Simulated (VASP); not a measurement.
# CaH (P6_3/mmc) in VASP: a series of runs, part 2 of 2

VASP 6.6.1.

### 3 Single point, PBE

This run uses another cell than the first one, of 17.33 Å³/atom.

File INCAR:

```
SYSTEM = CaH
ALGO = Normal
EDIFF = 1E-7
ENCUT = 520
GGA = PE
ISIF = 2
ISMEAR = 0
LASPH = .TRUE.
LCHARG = .FALSE.
LREAL = .FALSE.
LWAVE = .FALSE.
NBANDS = 19
NELM = 60
PREC = Accurate
SIGMA = 0.1
```

File KPOINTS:

```
k-points
0
G
  6 6 4
  0 0 0
```

File POSCAR:

```
CaH
1.0
    3.7129780813      0.0000000029      0.0000000000
   -1.8564890431      3.2155333407      0.0000000000
    0.0000000000      0.0000000000      5.8045846531
Ca H
2 2
Direct
    0.3333333333      0.6666666667      0.2500000000
    0.6666666667      0.3333333333      0.7500000000
    0.0000000000      0.0000000000      0.0000000000
    0.0000000000      0.0000000000      0.5000000000
```

Potentials or basis: VASP PAW PBE potentials, release 64 (Ca_sv, H).

On the command line:

```console
cat potpaw_PBE.64/Ca_sv/POTCAR potpaw_PBE.64/H/POTCAR > POTCAR
mpirun -np 1 vasp_std > vasp.out
```

OUTCAR:

```text
SYSTEM = CaH
   EDIFF = 1E-7
   ENCUT = 520
   GGA = PE
   ISIF = 2
   ISMEAR = 0
   LASPH = .TRUE.
   LREAL = .FALSE.
   NELM = 60
   PREC = Accurate

 ion  position               nearest neighbor table
   1  0.333  0.667  0.250-
   2  0.667  0.333  0.750-
   3  0.000  0.000  0.000-
   4  0.000  0.000  0.500-

  LATTYP: Found a hexagonal cell.
 ALAT       =     3.7129780813
 C/A-ratio  =     1.5633231670

  Lattice vectors:

 A1 = (   3.7129780813,   0.0000000029,   0.0000000000)
 A2 = (  -1.8564890431,   3.2155333407,   0.0000000000)
 A3 = (   0.0000000000,   0.0000000000,   5.8045846531)

Analysis of symmetry for initial positions (statically):
=====================================================================
 Subroutine PRICEL returns:
 Original cell was already a primitive cell.

 Routine SETGRP: Setting up the symmetry group for a
 hexagonal supercell.

 Subroutine GETGRP returns: Found 24 space group operations
 (whereof 12 operations were pure point group operations)
 out of a pool of 24 trial point group operations.

The static configuration has the point symmetry D_3d.
 The point group associated with its full space group is D_6h.

Analysis of symmetry for dynamics (positions and initial velocities):
=====================================================================
 Subroutine PRICEL returns:
 Original cell was already a primitive cell.

 Routine SETGRP: Setting up the symmetry group for a
 hexagonal supercell.

 Subroutine GETGRP returns: Found 24 space group operations
 (whereof 12 operations were pure point group operations)
 out of a pool of 24 trial point group operations.

The dynamic configuration has the point symmetry D_3d.
 The point group associated with its full space group is D_6h.

 Subroutine INISYM returns: Found 24 space group operations
 (whereof 12 operations are pure point group operations),
 and found     1 'primitive' translations

----------------------------------------------------------------------------------------

                                     Primitive cell

  volume of cell :      69.3021

  direct lattice vectors                    reciprocal lattice vectors
     3.712978081  0.000000003  0.000000000     0.269325587  0.155495200  0.000000000
    -1.856489043  3.215533341  0.000000000    -0.000000000  0.310990400  0.000000000
     0.000000000  0.000000000  5.804584653     0.000000000  0.000000000  0.172277615

  length of vectors
     3.712978081  3.712978081  5.804584653     0.310990400  0.310990400  0.172277615

  position of ions in fractional coordinates (direct lattice)
     0.333333333  0.666666667  0.250000000
     0.666666667  0.333333333  0.750000000
     0.000000000  0.000000000  0.000000000
     0.000000000  0.000000000  0.500000000

  ion indices of the primitive-cell ions
   primitive index   ion index
                 1           1
                 2           2
                 3           3
                 4           4

----------------------------------------------------------------------------------------

 KPOINTS: k-points

Automatic generation of k-mesh.
 Grid dimensions read from file:
 generate k-points for:    6    6    4

 Generating k-lattice:

  Cartesian coordinates                     Fractional coordinates (reciprocal lattice)
     0.044887598  0.025915867  0.000000000     0.166666667 -0.000000000  0.000000000
    -0.000000000  0.051831733  0.000000000     0.000000000  0.166666667  0.000000000
     0.000000000  0.000000000  0.043069404     0.000000000  0.000000000  0.250000000

  Length of vectors
     0.051831733  0.051831733  0.043069404

  Shift w.r.t. Gamma in fractional coordinates (k-lattice)
     0.000000000  0.000000000  0.000000000

 Subroutine IBZKPT returns following result:
 ===========================================

 Found     21 irreducible k-points:

 Following reciprocal coordinates:
            Coordinates               Weight
  0.000000  0.000000  0.000000      1.000000
  0.166667  0.000000  0.000000      6.000000
  0.333333  0.000000  0.000000      6.000000
[... 31 lines left out ...]
   ISYM   =      2    0-nonsym 1-usesym 2-fastsym
   POTIM  = 0.5000    time-step for ionic-motion
   TEBEG  =    0.0;   TEEND  =   0.0 temperature during run
   PSTRESS=    0.0 pullay stress
   NELECT =      22.0000    total number of electrons
   NUPDOWN=      -1.0000    fix difference up-down
   EMIN   =  10.00;   EMAX   =-10.00  energy-range for DOS
   EFERMI =   0.00;   METHOD = LEGACY
   ISMEAR =     0;   SIGMA  =   0.10  broadening in eV -4-tet -1-fermi 0-gaus
   EFERMI_NEDOS =   21; number of points for ismear=-14 and -15
   IALGO  =     38    algorithm
   IMIX   =      4    mixing-type and parameters
     AMIX     =   0.40;   BMIX     =  1.00
     AMIX_MAG =   1.60;   BMIX_MAG =  1.00
  volume/ion in A,a.u.               =      17.33       116.92
  Fermi-wavevector in a.u.,A,eV,Ry     =   1.116778  2.110405 16.969094  1.247193
  Thomas-Fermi vector in A             =   2.253395
   LORBIT       =      0    0 simple, 1 ext, 2 COOP (PROOUT), +10 PAW based schemes
   GGA     = PE    functional components
   LHFCALC =     F    Hartree Fock is set to
   AEXX    =    0.0000 exact exchange contribution
   IVDW    =     0    specifies the selected vdW correction
   LEPSILON=     F    determine dielectric tensor
   LRPA    =     F    only Hartree local field effects (RPA)
 non-spin polarized calculation
 Gauss-broadening in eV      SIGMA  =   0.10
  energy-cutoff  :      520.00
  volume of cell :       69.30
 maximum number of plane-waves:      1884
 NGX is ok and might be reduce to    28

 number of electron      22.0000001 magnetization

 Free energy of the ion-electron system (eV)
  ---------------------------------------------------
  ext. energy  EPLUGINS =         0.00000000
  ---------------------------------------------------
  free energy    TOTEN  =       -11.56191289 eV

  energy without entropy =      -11.54762525  energy(sigma->0) =      -11.55476907

 E-fermi :   3.2585     XC(G=0):  -8.8374

 val. band max:        3.2097136525   @ k =   0.3333   0.1667   0.5000
 cond. band min:       3.3117158778   @ k =   0.3333   0.0000   0.0000
 fundamental gap:      0.1020022254
 Fermi energy:         3.2584851563

 k-point     1 :       0.0000    0.0000    0.0000
  band No.  band energies     occupation
      1     -38.2619      2.00000
      2     -38.2202      2.00000
      3     -19.4852      2.00000
      4     -19.1835      2.00000
      5     -19.1835      2.00000
      6     -19.1589      2.00000
[... 11 lines left out ...]
     18       6.4899      0.00000
     19       7.3030      0.00000
[... 423 lines left out ...]
      3     -19.3853      2.00000
      4     -19.3853      2.00000
      5     -19.2995      2.00000
      6     -19.2995      2.00000
[... 11 lines left out ...]
     18       7.6088      0.00000
     19       8.7346      0.00000

------------------------ aborting loop because EDIFF is reached ----------------------------------------

  FORCE on cell =-STRESS in cart. coord.  units (eV):
  Direction    XX          YY          ZZ          XY          YZ          ZX
  --------------------------------------------------------------------------------------
  -------------------------------------------------------------------------------------
  Total        0.0209104      0.0209104      0.0748149      0.0000000      0.0000000      0.0000000
  in kB        0.4834223      0.4834223      1.7296259      0.0000000      0.0000000      0.0000000
  external PRESSURE =       0.8988235 kB  Pullay stress =       0.0000000 kB

 VOLUME and BASIS-vectors are now :
 -----------------------------------------------------------------------------
  energy-cutoff  :      520.00
  volume of cell :       69.30
      direct lattice vectors                 reciprocal lattice vectors
     3.712978081  0.000000003  0.000000000     0.269325587  0.155495200  0.000000000
    -1.856489043  3.215533341  0.000000000    -0.000000000  0.310990400  0.000000000
     0.000000000  0.000000000  5.804584653     0.000000000  0.000000000  0.172277615

 POSITION                                       TOTAL-FORCE (eV/Angst)
 -----------------------------------------------------------------------------------
     -0.00000      2.14369      1.45115        -0.000000     -0.000000      0.000000
      1.85649      1.07184      4.35344         0.000000      0.000000      0.000000
      0.00000      0.00000      0.00000        -0.000000      0.000000      0.000000
      0.00000      0.00000      2.90229        -0.000000      0.000000      0.000000
 -----------------------------------------------------------------------------------
    total drift:                               -0.000000      0.000000     -0.000000

  FREE ENERGIE OF THE ION-ELECTRON SYSTEM (eV)
  ---------------------------------------------------
  free  energy   TOTEN  =       -11.5619128940 eV

  energy  without entropy=      -11.5476252546  energy(sigma->0) =      -11.55476907
```

OSZICAR:

```text
N       E                     dE             d eps       ncg     rms          rms(c)
DAV:   1     0.181076780219E+03    0.18108E+03   -0.10806E+04   798   0.107E+03
DAV:   2    -0.176897842720E+01   -0.18285E+03   -0.18040E+03   840   0.319E+02
DAV:   3    -0.117452343473E+02   -0.99763E+01   -0.98729E+01  1533   0.570E+01
DAV:   4    -0.120375565795E+02   -0.29232E+00   -0.29199E+00  1073   0.105E+01
DAV:   5    -0.120469657614E+02   -0.94092E-02   -0.94031E-02  1320   0.120E+00    0.522E+00
DAV:   6    -0.116621262907E+02    0.38484E+00   -0.40324E-01   918   0.231E+00    0.284E+00
DAV:   7    -0.115572571123E+02    0.10487E+00   -0.47777E-01   906   0.272E+00    0.569E-01
DAV:   8    -0.115628095434E+02   -0.55524E-02   -0.81830E-02  1192   0.994E-01    0.197E-01
DAV:   9    -0.115617911915E+02    0.10184E-02   -0.35169E-03  1006   0.221E-01    0.836E-02
DAV:  10    -0.115618982042E+02   -0.10701E-03   -0.28271E-04  1133   0.891E-02    0.322E-02
DAV:  11    -0.115619161923E+02   -0.17988E-04   -0.10418E-04   955   0.594E-02    0.175E-02
DAV:  12    -0.115619142148E+02    0.19775E-05   -0.11270E-05  1137   0.190E-02    0.575E-03
DAV:  13    -0.115619122727E+02    0.19421E-05   -0.17635E-06   980   0.114E-02    0.385E-03
DAV:  14    -0.115619127115E+02   -0.43883E-06   -0.11299E-07   734   0.334E-03    0.103E-03
DAV:  15    -0.115619128839E+02   -0.17235E-06   -0.30872E-08   604   0.172E-03    0.426E-05
DAV:  16    -0.115619128940E+02   -0.10071E-07   -0.84174E-09   594   0.818E-04
   1 F= -.11561913E+02 E0= -.11554769E+02  d E =-.142876E-01
```

stdout:

```text
POSCAR found type information on POSCAR CaH
 POSCAR found :  2 types and       4 ions
 scaLAPACK will be used
 LDA part: xc-table for (Slater+PW92), standard interpolation
 POSCAR, INCAR and KPOINTS ok, starting setup
 FFT: planning ... GRIDC
 FFT: planning ... GRID_SOFT
 FFT: planning ... GRID
 WAVECAR not read
 entering main loop
```

It took 100 s on 1 thread of AMD EPYC 7R13, shared host; peak memory 0.16 GiB.

What came out:

| Item | Value |
| --- | --- |
| Free energy | -11.5619 eV |
| Pressure | 0.1 GPa |
| Band gap on the k mesh | zero (bands 11 and 12 overlap by 1.56 eV) |

Levels at points of the mesh, in eV from the Fermi level:
| k point | band 8 | band 9 | band 10 | band 11 | band 12 | band 13 | band 14 | band 15 |
| --- | --- | --- | --- | --- | --- | --- | --- | --- |
| (0.00, 0.00, 0.00) | -22.40 | -6.78 | -3.83 | -1.27 | 2.28 | 2.28 | 2.62 | 2.94 |
| (0.50, 0.00, 0.00) | -22.42 | -4.84 | -3.78 | -1.44 | 0.20 | 1.43 | 2.00 | 2.04 |
| (0.00, 0.00, 0.50) | -22.42 | -5.68 | -5.68 | 1.11 | 1.11 | 2.29 | 2.29 | 2.29 |
| (0.50, 0.00, 0.50) | -22.46 | -4.42 | -4.42 | -0.30 | -0.30 | 1.30 | 1.30 | 2.95 |

### 4 Relaxation of cell and atoms, PBE

File INCAR:

```
SYSTEM = CaH
PREC = Accurate
ENCUT = 600
EDIFF = 1E-6
ISMEAR = 0
SIGMA = 0.1
LREAL = .False.
LASPH = .True.
NELM = 80
ALGO = Normal
ISIF = 3
LWAVE = .False.
LCHARG = .False.
GGA = PE
IBRION = 2
NSW = 90
EDIFFG = -0.04
```

File KPOINTS:

```
Automatic mesh
0
Gamma
  6 6 4
  0 0 0
```

File POSCAR:

```
CaH
1.0
    3.7188759900      0.0000000000      0.0000000000
   -1.8594380000      3.2206410800      0.0000000000
    0.0000000000      0.0000000000      4.6989756000
Ca H
2 2
Direct
    0.3333333300      0.6666666700      0.2500000000
    0.6666666700      0.3333333300      0.7500000000
    0.0000000000      0.0000000000      0.0000000000
    0.0000000000      0.0000000000      0.5000000000
```

On the command line:

```console
cat potpaw_PBE.64/Ca_sv/POTCAR potpaw_PBE.64/H/POTCAR > POTCAR
mpirun -np 1 vasp_std > vasp.out
```

Run time: 6.2 min. Hardware: 1 thread of AMD EPYC 7R13, shared host; peak memory 0.17 GiB.

It converged, with:

```
Free energy                           : -11.5545 eV
Relaxed volume                        : 17.40 Å³/atom
Relaxed cell                          : a = 3.717 Å, b = 3.717 Å, c = 5.815 Å, α = 90.00°, β = 90.00°, γ = 120.00°
Space group after relaxing (to 0.1 Å) : P6_3/mmc (No. 194)
Energy gained by relaxing             : 170.2 meV/atom
Ionic steps                           : 8
Pressure after relaxing               : -0.1 GPa
Band gap on the k mesh                : zero (bands 11 and 12 overlap by 1.55 eV)
```

Step by step:
```tsv
step	energy change (eV)	largest force (eV/Å)	pressure (GPa)	volume (Å³)
1	0.0000	0.0000	8.92	56.28
2	-0.4027	0.0000	3.73	62.84
3	-0.5953	0.0000	-0.98	71.94
4	-0.5971	0.0000	-1.51	73.23
5	-0.6520	0.0000	-1.05	71.86
6	-0.6802	0.0000	-0.32	70.11
7	-0.6802	0.0000	-0.27	70.04
8	-0.6808	0.0000	-0.06	69.58
```

Final structure:
```
Ca H
1.0
     3.71708    0.00000    0.00000
    -1.85854    3.21909    0.00000
     0.00000    0.00000    5.81500
Ca H
2 2
Direct
  0.33333 0.66667 0.25000
  0.66667 0.33333 0.75000
  0.00000 0.00000 0.00000
  0.00000 0.00000 0.50000
```

Levels at points of the mesh, in eV from the Fermi level:
```
           k point  band 7  band 8  band 9  band 10  band 11  band 12  band 13  band 14  band 15
(0.00, 0.00, 0.00)  -22.41  -22.41   -6.76    -3.83    -1.27     2.28     2.28     2.61     2.93
(0.50, 0.00, 0.00)  -22.51  -22.43   -4.83    -3.77    -1.44     0.21     1.42     1.99     2.04
(0.00, 0.00, 0.50)  -22.43  -22.43   -5.67    -5.67     1.10     1.10     2.29     2.29     2.29
(0.50, 0.00, 0.50)  -22.47  -22.47   -4.41    -4.41    -0.30    -0.30     1.30     1.30     2.95
```

Caveat: the volume moved by over 15 % at a fixed basis, so the end points are rough.

### 5 Single point, PBE

This run uses another cell than the first one, of 17.33 Å³/atom.

File INCAR:

```
SYSTEM = CaH
PREC = Accurate
ENCUT = 520
EDIFF = 1E-7
ISMEAR = 0
SIGMA = 0.1
LREAL = .False.
LASPH = .True.
NELM = 100
ALGO = Normal
ISIF = 2
LWAVE = .False.
LCHARG = .False.
GGA = PE
NBANDS = 19
```

File KPOINTS:

```
regular mesh
0
Gamma
  12 12 8
  0 0 0
```

File POSCAR:

```
CaH
1.0
    3.7166325761      0.0000000000      0.0000000000
   -1.8583162880      3.2186982275      0.0000000000
    0.0000000000      0.0000000000      5.7954037926
Ca H
2 2
Direct
    0.3333333333      0.6666666667      0.2500000000
    0.6666666667      0.3333333333      0.7500000000
    0.0000000000      0.0000000000      0.0000000000
    0.0000000000      0.0000000000      0.5000000000
```

On the command line:

```console
cat potpaw_PBE.64/Ca_sv/POTCAR potpaw_PBE.64/H/POTCAR > POTCAR
mpirun -np 1 vasp_std > vasp.out
```

Run time: 5.5 min. Hardware: 1 thread of AMD EPYC 7R13, shared host; peak memory 0.23 GiB.

Results (log left out):

- Free energy: -11.5673 eV
- Pressure: 0.0 GPa
- Band gap on the k mesh: zero (bands 11 and 12 overlap by 1.58 eV)

Levels at points of the mesh, in eV from the Fermi level:
| k point | band 9 | band 10 | band 11 | band 12 | band 13 | band 14 |
| --- | --- | --- | --- | --- | --- | --- |
| (0.00, 0.00, 0.00) | -6.84 | -3.89 | -1.32 | 2.22 | 2.22 | 2.57 |
| (0.50, 0.00, 0.00) | -4.91 | -3.84 | -1.50 | 0.15 | 1.38 | 1.95 |
| (0.00, 0.00, 0.50) | -5.74 | -5.74 | 1.06 | 1.06 | 2.23 | 2.23 |
| (0.50, 0.00, 0.50) | -4.48 | -4.48 | -0.35 | -0.35 | 1.25 | 1.25 |

### 6 Relaxation of cell and atoms, PBE

This run uses another cell than the first one, of 17.33 Å³/atom.

File INCAR:

```
SYSTEM = CaH
ALGO = Normal ; EDIFF = 1E-7
EDIFFG = -0.01 ; ENCUT = 600
GGA = PE ; IBRION = 2
ISIF = 3 ; ISMEAR = 0
LASPH = .True. ; LCHARG = .False.
LREAL = .False. ; LWAVE = .False.
NELM = 100 ; NSW = 100
PREC = Accurate ; SIGMA = 0.1
```

File KPOINTS:

```
k-points
0
Gamma
  12 12 8
  0 0 0
```

File POSCAR:

```
CaH
1.0
    3.7129780813      0.0000000000      0.0000000000
   -1.8564890406      3.2155333421      0.0000000000
    0.0000000000      0.0000000000      5.8045846531
Ca H
2 2
Direct
    0.3333333333      0.6666666667      0.2500000000
    0.6666666667      0.3333333333      0.7500000000
    0.0000000000      0.0000000000      0.0000000000
    0.0000000000      0.0000000000      0.5000000000
```

Potentials or basis: VASP PAW PBE potentials, release 64 (Ca_sv, H).

On the command line:

```console
cat potpaw_PBE.64/Ca_sv/POTCAR potpaw_PBE.64/H/POTCAR > POTCAR
mpirun -np 1 vasp_std > vasp.out
```

Run time: 7.5 min. Hardware: 1 thread of AMD EPYC 7R13, shared host; peak memory 0.26 GiB.

Results (log left out):

```yaml
Free_energy: -11.5680 eV
Relaxed_volume: 17.35 Å³/atom
Relaxed_cell: a = 3.716 Å, b = 3.716 Å, c = 5.805 Å, α = 90.00°, β = 90.00°, γ = 120.00°
Space_group_after_relaxing_to_0.1_Å: P6_3/mmc (No. 194)
Energy_gained_by_relaxing: 0.0 meV/atom
Ionic_steps: 2
Pressure_after_relaxing: 0.0 GPa
Band_gap_on_the_k_mesh: zero (bands 11 and 12 overlap by 1.56 eV)
```

Stress tensor (GPa, compression positive):
```
 0.07  0.00  0.00
 0.00  0.07  0.00
 0.00  0.00 -0.01
```

Final structure:
```cif
data_structure
_symmetry_space_group_name_H-M 'P 1'
_symmetry_Int_Tables_number 1
_cell_length_a 3.7156
_cell_length_b 3.7156
_cell_length_c 5.8051
_cell_angle_alpha 90.000
_cell_angle_beta 90.000
_cell_angle_gamma 120.000
_cell_volume 69.41
loop_
_atom_site_label
_atom_site_type_symbol
_atom_site_fract_x
_atom_site_fract_y
_atom_site_fract_z
_atom_site_occupancy
Ca1 Ca 0.33333 0.66667 0.25000 1
Ca2 Ca 0.66667 0.33333 0.75000 1
H1 H 0.00000 0.00000 0.00000 1
H2 H 0.00000 0.00000 0.50000 1
```

Levels at points of the mesh, in eV from the Fermi level:
| k point | band 7 | band 8 | band 9 | band 10 | band 11 | band 12 | band 13 | band 14 | band 15 |
| --- | --- | --- | --- | --- | --- | --- | --- | --- | --- |
| (0.00, 0.00, 0.00) | -22.45 | -22.45 | -6.84 | -3.90 | -1.33 | 2.22 | 2.22 | 2.56 | 2.88 |
| (0.50, 0.00, 0.00) | -22.56 | -22.48 | -4.91 | -3.84 | -1.50 | 0.15 | 1.37 | 1.94 | 1.98 |
| (0.00, 0.00, 0.50) | -22.48 | -22.48 | -5.74 | -5.74 | 1.05 | 1.05 | 2.23 | 2.23 | 2.23 |
| (0.50, 0.00, 0.50) | -22.52 | -22.52 | -4.48 | -4.48 | -0.36 | -0.36 | 1.25 | 1.25 | 2.89 |

### 7 The runs side by side

```tsv
task	cell	k mesh	cutoff (eV)	gap on the mesh (eV)	pressure (GPa)	relaxed volume (Å³/atom)
single point	a = 3.719, b = 3.719, c = 4.699 Å, angles 90.0, 90.0, 120.0°, 4 atoms	6 × 6 × 4	520	none	8.8	-
single point	a = 3.713, b = 3.713, c = 5.805 Å, angles 90.0, 90.0, 120.0°, 4 atoms	6 × 6 × 4	520	none	0.1	-
relaxation of cell and atoms	relaxed from a = 3.719, b = 3.719, c = 4.699 Å, angles 90.0, 90.0, 120.0°, 4 atoms	6 × 6 × 4	600	none	-0.1	17.40
single point	a = 3.717, b = 3.717, c = 5.795 Å, angles 90.0, 90.0, 120.0°, 4 atoms	12 × 12 × 8	520	none	0.0	-
relaxation of cell and atoms	relaxed from a = 3.713, b = 3.713, c = 5.805 Å, angles 90.0, 90.0, 120.0°, 4 atoms	12 × 12 × 8	600	none	0.0	17.35
```

Alike in all rows: level PBE; potentials or basis VASP PAW PBE potentials, release 64 (Ca_sv, H); no spin polarisation; smearing gaussian 0.1 eV.

Caveats: the stress differs along the axes, from 4 to 18 GPa (at least some runs); the volume moved by over 15 % at a fixed basis, so the end points are rough (at least some runs).

Total energies depend on the potentials used, so only differences within one code and one set of settings carry meaning.

The gap in the log of VASP goes by the Fermi energy; the results here count the filled bands.